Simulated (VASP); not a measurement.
# Ni2Te2O (I4/mmm) in VASP: single point with PBE

Aim: the single point of Ni2Te2O with PBE.

All numbers are computed with VASP 6.6.1; they aren't measurements. Logs are shortened: lines on timing, memory, paths and dates and some standing lists are left out, and cuts for length are marked.

**1. The cell of the first run**

The structure is tetragonal, space group I4/mmm (No. 139). Conventional cell: a = 3.894 Å, b = 3.894 Å, c = 11.670 Å, α = 90.00°, β = 90.00°, γ = 90.00°. Ni (site symmetry mmm) has 2 O at 1.95 Å within 2.6 Å. Within 3.5 Å of Te (site symmetry 4mm) lie 4 Ni at 2.68 Å and 4 O at 3.31 Å and 4 Te at 3.49 Å. Within 2.6 Å of O (site symmetry 4/mmm) lie 4 Ni at 1.95 Å.

**2. Single point, PBE**

Contents of INCAR:

```
SYSTEM = Ni2Te2O
PREC = Accurate ; ENCUT = 520
EDIFF = 1E-7 ; ISMEAR = 0
SIGMA = 0.1 ; LREAL = .FALSE.
LASPH = .TRUE. ; NELM = 100
ALGO = Normal ; ISIF = 2
LWAVE = .FALSE. ; LCHARG = .FALSE.
GGA = PE ; NBANDS = 27
```

Contents of KPOINTS:

```
regular mesh
0
G
  12 12 12
  0 0 0
```

Contents of POSCAR:

```
Ni2Te2O
1.0
   -1.9471756551      1.9471756551      5.8351598101
    1.9471756551     -1.9471756551      5.8351598101
    1.9471756551      1.9471756551     -5.8351598101
Ni Te O
2 2 1
Direct
    0.5000000000      0.0000000000      0.5000000000
    0.0000000000      0.5000000000      0.5000000000
    0.8419705287      0.8419705287      0.0000000000
    0.1580294713      0.1580294713      0.0000000000
    0.5000000000      0.5000000000      0.0000000000
```

Potentials or basis: VASP PAW PBE potentials, release 64 (Ni, Te, O).

Started as:

```console
cat potpaw_PBE.64/Ni/POTCAR potpaw_PBE.64/Te/POTCAR potpaw_PBE.64/O/POTCAR > POTCAR
mpirun -np 1 vasp_std > vasp.out
```

OUTCAR:

```text
SYSTEM = Ni2Te2O
   PREC = Accurate
   ENCUT = 520
   EDIFF = 1E-7
   ISMEAR = 0
   LREAL = .FALSE.
   LASPH = .TRUE.
   NELM = 100
   ISIF = 2
   GGA = PE

 ion  position               nearest neighbor table
   1  0.500  0.000  0.500-   5 1.95   5 1.95   4 2.68   4 2.68   3 2.68   3 2.68   2 2.75   2 2.75
                             2 2.75   2 2.75
   2  0.000  0.500  0.500-   5 1.95   5 1.95   4 2.68   4 2.68   3 2.68   3 2.68   1 2.75   1 2.75
                             1 2.75   1 2.75
   3  0.842  0.842  0.000-   1 2.68   2 2.68   1 2.68   2 2.68   4 3.49   4 3.49   4 3.49   4 3.49

   4  0.158  0.158  0.000-   1 2.68   2 2.68   2 2.68   1 2.68   3 3.49   3 3.49   3 3.49   3 3.49

   5  0.500  0.500  0.000-   1 1.95   2 1.95   1 1.95   2 1.95

  LATTYP: Found a body centered tetragonal cell.
 ALAT       =     3.8943513102
 C/A-ratio  =     2.9967300561

  Lattice vectors:

 A1 = (  -1.9471756551,   1.9471756551,   5.8351598101)
 A2 = (   1.9471756551,  -1.9471756551,   5.8351598101)
 A3 = (   1.9471756551,   1.9471756551,  -5.8351598101)

Analysis of symmetry for initial positions (statically):
=====================================================================
 Subroutine PRICEL returns:
 Original cell was already a primitive cell.

 Routine SETGRP: Setting up the symmetry group for a
 body centered tetragonal supercell.

 Subroutine GETGRP returns: Found 16 space group operations
 (whereof 16 operations were pure point group operations)
 out of a pool of 16 trial point group operations.

The static configuration has the point symmetry D_4h.

Analysis of symmetry for dynamics (positions and initial velocities):
=====================================================================
 Subroutine PRICEL returns:
 Original cell was already a primitive cell.

 Routine SETGRP: Setting up the symmetry group for a
 body centered tetragonal supercell.

 Subroutine GETGRP returns: Found 16 space group operations
 (whereof 16 operations were pure point group operations)
 out of a pool of 16 trial point group operations.

The dynamic configuration has the point symmetry D_4h.

 Subroutine INISYM returns: Found 16 space group operations
 (whereof 16 operations are pure point group operations),
 and found     1 'primitive' translations

----------------------------------------------------------------------------------------

                                     Primitive cell

  volume of cell :      88.4959

  direct lattice vectors                    reciprocal lattice vectors
    -1.947175655  1.947175655  5.835159810     0.000000000  0.256782175  0.085687456
     1.947175655 -1.947175655  5.835159810     0.256782175  0.000000000  0.085687456
     1.947175655  1.947175655 -5.835159810     0.256782175  0.256782175  0.000000000

  length of vectors
     6.452292311  6.452292311  6.452292311     0.270701728  0.270701728  0.363144835

  position of ions in fractional coordinates (direct lattice)
     0.500000000  0.000000000  0.500000000
     0.000000000  0.500000000  0.500000000
     0.841970529  0.841970529  0.000000000
     0.158029471  0.158029471  0.000000000
     0.500000000  0.500000000  0.000000000

  ion indices of the primitive-cell ions
   primitive index   ion index
                 1           1
                 2           2
                 3           3
                 4           4
                 5           5

----------------------------------------------------------------------------------------

 KPOINTS: regular mesh

Automatic generation of k-mesh.
 Grid dimensions read from file:
 generate k-points for:   12   12   12

 Generating k-lattice:

  Cartesian coordinates                     Fractional coordinates (reciprocal lattice)
     0.000000000  0.021398515  0.007140621     0.083333333  0.000000000  0.000000000
     0.021398515  0.000000000  0.007140621     0.000000000  0.083333333  0.000000000
     0.021398515  0.021398515  0.000000000     0.000000000  0.000000000  0.083333333

  Length of vectors
     0.022558477  0.022558477  0.030262070

  Shift w.r.t. Gamma in fractional coordinates (k-lattice)
     0.000000000  0.000000000  0.000000000

 Subroutine IBZKPT returns following result:
 ===========================================

 Found    163 irreducible k-points:

 Following reciprocal coordinates:
            Coordinates               Weight
  0.000000  0.000000  0.000000      1.000000
  0.083333 -0.000000  0.000000      8.000000
  0.166667  0.000000  0.000000      8.000000
  0.250000  0.000000 -0.000000      8.000000
  0.333333  0.000000  0.000000      8.000000
  0.416667 -0.000000  0.000000      8.000000
[... 16 lines left out ...]
  0.500000  0.166667  0.000000     16.000000
 -0.416667  0.166667 -0.000000     16.000000
 [... further k-points ...]
   k-points           NKPTS =    163   k-points in BZ     NKDIM =    163   number of bands    NBANDS=     27
   number of dos      NEDOS =    301   number of ions     NIONS =      5
   total plane-waves  NPLWV = 110592
   dimension x,y,z NGX =    48 NGY =   48 NGZ =   48
   dimension x,y,z NGXF=    96 NGYF=   96 NGZF=   96
   ions per type =               2   2   1
   NGX,Y,Z   is equivalent  to a cutoff of  12.37, 12.37, 12.37 a.u.
   NGXF,Y,Z  is equivalent  to a cutoff of  24.73, 24.73, 24.73 a.u.
 SYSTEM =  Ni2Te2O
   PREC   = accura    normal or accurate (medium, high low for compatibility)
   ISTART =      0    job   : 0-new  1-cont  2-samecut
   ICHARG =      2    charge: 1-file 2-atom 10-const
   ISPIN  =      1    spin polarized calculation?
   LNONCOLLINEAR =      F non collinear calculations
   LSORBIT =      F    spin-orbit coupling
   LASPH  =      T    aspherical Exc in radial PAW
   ENCUT  =  520.0 eV  38.22 Ry    6.18 a.u.  12.00 12.00 12.00*2*pi/ulx,y,z
   NELM   =    100;   NELMIN=  2; NELMDL= -5     # of ELM steps
   EDIFF  = 0.1E-06   stopping-criterion for ELM
   LREAL  =      F    real-space projection
   EDIFFG = 0.1E-05   stopping-criterion for IOM
   NSW    =      0    number of steps for IOM
   IBRION =     -1    ionic relax: 0-MD 1-quasi-New 2-CG
   NFREE  =      0    steps in history (QN), initial steepest desc. (CG)
   ISIF   =      2    stress and relaxation
   ISYM   =      2    0-nonsym 1-usesym 2-fastsym
   POTIM  = 0.5000    time-step for ionic-motion
   TEBEG  =    0.0;   TEEND  =   0.0 temperature during run
   PSTRESS=    0.0 pullay stress
   NELECT =      38.0000    total number of electrons
   NUPDOWN=      -1.0000    fix difference up-down
   EMIN   =  10.00;   EMAX   =-10.00  energy-range for DOS
   EFERMI =   0.00;   METHOD = LEGACY
   ISMEAR =     0;   SIGMA  =   0.10  broadening in eV -4-tet -1-fermi 0-gaus
   EFERMI_NEDOS =   21; number of points for ismear=-14 and -15
   IALGO  =     38    algorithm
   IMIX   =      4    mixing-type and parameters
     AMIX     =   0.40;   BMIX     =  1.00
     AMIX_MAG =   1.60;   BMIX_MAG =  1.00
  volume/ion in A,a.u.               =      17.70       119.44
  Fermi-wavevector in a.u.,A,eV,Ry     =   1.235080  2.333962 20.754629  1.525422
  Thomas-Fermi vector in A             =   2.369744
   LORBIT       =      0    0 simple, 1 ext, 2 COOP (PROOUT), +10 PAW based schemes
   GGA     = PE    functional components
   LHFCALC =     F    Hartree Fock is set to
   AEXX    =    0.0000 exact exchange contribution
   IVDW    =     0    specifies the selected vdW correction
   LEPSILON=     F    determine dielectric tensor
   LRPA    =     F    only Hartree local field effects (RPA)
 non-spin polarized calculation
 Gauss-broadening in eV      SIGMA  =   0.10
  energy-cutoff  :      520.00
  volume of cell :       88.50
 maximum number of plane-waves:      2406
   NGX = 23   NGY = 23   NGZ = 23

 number of electron      38.0000006 magnetization

 Free energy of the ion-electron system (eV)
  ---------------------------------------------------
  ext. energy  EPLUGINS =         0.00000000
  ---------------------------------------------------
  free energy    TOTEN  =       -23.52617527 eV

  energy without entropy =      -23.50761133  energy(sigma->0) =      -23.51689330

 E-fermi :   7.5232     XC(G=0): -10.7689

 val. band max:        7.5223058369   @ k =   0.4167   0.4167   0.0833
 cond. band min:       7.5265391866   @ k =   0.3333   0.3333   0.1667
 fundamental gap:      0.0042333496
 Fermi energy:         7.5231501030

 k-point     1 :       0.0000    0.0000    0.0000
  band No.  band energies     occupation
      1     -11.5704      2.00000
      2      -5.2446      2.00000
      3      -3.1074      2.00000
      4       1.4766      2.00000
      5       2.4968      2.00000
      6       2.4968      2.00000
[... 19 lines left out ...]
     26      13.8939      0.00000
     27      16.4566      0.00000

 k-point     2 :       0.0833   -0.0000    0.0000
  band No.  band energies     occupation
      1     -11.5534      2.00000
      2      -5.2030      2.00000
      3      -3.1156      2.00000
      4       1.4868      2.00000
      5       2.4167      2.00000
      6       2.4724      2.00000
[... 19 lines left out ...]
     26      13.9494      0.00000
     27      16.0364      0.00000

 k-point     3 :       0.1667    0.0000    0.0000
  band No.  band energies     occupation
      1     -11.5064      2.00000
      2      -5.0817      2.00000
      3      -3.1455      2.00000
      4       1.4296      2.00000
      5       2.3299      2.00000
      6       2.4099      2.00000
[... 19 lines left out ...]
     26      14.2057      0.00000
     27      15.3805      0.00000

 k-point     4 :       0.2500    0.0000   -0.0000
  band No.  band energies     occupation
      1     -11.4406      2.00000
      2      -4.8922      2.00000
      3      -3.2117      2.00000
      4       1.2208      2.00000
      5       2.3324      2.00000
      6       2.3529      2.00000
[... 19 lines left out ...]
     26      14.9431      0.00000
     27      15.3361      0.00000

 k-point     5 :       0.3333    0.0000    0.0000
  band No.  band energies     occupation
      1     -11.3730      2.00000
      2      -4.6575      2.00000
      3      -3.3283      2.00000
      4       1.0013      2.00000
      5       2.1637      2.00000
      6       2.2620      2.00000
[... 19 lines left out ...]
     26      14.8715      0.00000
     27      15.3289      0.00000

 k-point     6 :       0.4167   -0.0000    0.0000
  band No.  band energies     occupation
      1     -11.3223      2.00000
      2      -4.4253      2.00000
      3      -3.4799      2.00000
      4       0.8696      2.00000
      5       2.0225      2.00000
      6       2.2141      2.00000
[... 444 lines left out ...]
      1     -11.3128      2.00000
      2      -4.4118      2.00000
      3      -3.4115      2.00000
      4       1.0461      2.00000
      5       1.6267      2.00000
      6       2.3416      2.00000
[... 19 lines left out ...]
     26      14.7380      0.00000
     27      14.7642      0.00000

 k-point    22 :       0.4167    0.1667    0.0000
  band No.  band energies     occupation
      1     -11.2634      2.00000
      2      -4.1885      2.00000
      3      -3.4976      2.00000
      4       0.8721      2.00000
      5       1.5134      2.00000
      6       2.1779      2.00000
[... 19 lines left out ...]
     26      14.5393      0.00000
     27      14.8133      0.00000

 k-point    23 :       0.5000    0.1667    0.0000
  band No.  band energies     occupation
      1     -11.2453      2.00000
      2      -4.1479      2.00000
      3      -3.4629      2.00000
      4       0.7797      2.00000
      5       1.5052      2.00000
      6       2.1036      2.00000
[... 19 lines left out ...]
     26      14.5818      0.00000
     27      14.8984      0.00000

 k-point    24 :      -0.4167    0.1667   -0.0000
  band No.  band energies     occupation
      1     -11.2640      2.00000
      2      -4.3158      2.00000
      3      -3.3011      2.00000
      4       0.7794      2.00000
      5       1.5996      2.00000
      6       2.1623      2.00000
[... 19 lines left out ...]
     26      14.5682      0.00000
     27      14.9813      0.00000

 [... further k-points ...]
[... 5 lines left out ...]
  --------------------------------------------------------------------------------------
  -------------------------------------------------------------------------------------
  Total        0.0565974      0.0565974     -0.0353169      0.0000000      0.0000000      0.0000000
  in kB        1.0246709      1.0246709     -0.6393955      0.0000000      0.0000000      0.0000000
  external PRESSURE =       0.4699821 kB  Pullay stress =       0.0000000 kB

 VOLUME and BASIS-vectors are now :
 -----------------------------------------------------------------------------
  energy-cutoff  :      520.00
  volume of cell :       88.50
      direct lattice vectors                 reciprocal lattice vectors
    -1.947175655  1.947175655  5.835159810     0.000000000  0.256782175  0.085687456
     1.947175655 -1.947175655  5.835159810     0.256782175  0.000000000  0.085687456
     1.947175655  1.947175655 -5.835159810     0.256782175  0.256782175  0.000000000

 POSITION                                       TOTAL-FORCE (eV/Angst)
 -----------------------------------------------------------------------------------
      0.00000      1.94718      0.00000        -0.000000     -0.000000      0.000000
      1.94718      0.00000      0.00000        -0.000000     -0.000000      0.000000
      0.00000      0.00000      9.82607         0.000000      0.000000     -0.027528
      0.00000      0.00000      1.84425         0.000000      0.000000      0.027528
      0.00000      0.00000      5.83516        -0.000000     -0.000000      0.000000
 -----------------------------------------------------------------------------------
    total drift:                               -0.000000     -0.000000      0.000000

  FREE ENERGIE OF THE ION-ELECTRON SYSTEM (eV)
  ---------------------------------------------------
  free  energy   TOTEN  =       -23.5261752689 eV

  energy  without entropy=      -23.5076113338  energy(sigma->0) =      -23.51689330
```

Wall time 26 min (1 thread of Oxide Virtual Turin-like, shared host); peak memory 0.56 GiB.

What came out:

| Item | Value |
| --- | --- |
| Free energy | -23.5262 eV |
| Pressure | 0.0 GPa |
| Largest force | 0.028 eV/Å |
| Band gap on the k mesh | zero (band 19 reaches 7.72 eV, above the bottom of band 20 at 7.37 eV) |

Forces in eV/Å, atoms in the order of the input:
```
Ni   0.000  0.000  0.000
Ni   0.000  0.000  0.000
Te   0.000  0.000 -0.028
Te   0.000  0.000  0.028
O    0.000  0.000  0.000
```

Stress tensor (GPa, compression positive):
```
 0.10  0.00  0.00
 0.00  0.10  0.00
 0.00  0.00 -0.06
```

Caveat: spin-orbit coupling is left out, which moves the levels of the heavy elements; the run has no spin polarisation; semilocal functionals often make such compounds metallic where correlation or magnetic order opens a gap, which also shifts bond lengths. Spin polarisation is off, so any magnetic state and its effect on volume and gap are missing.
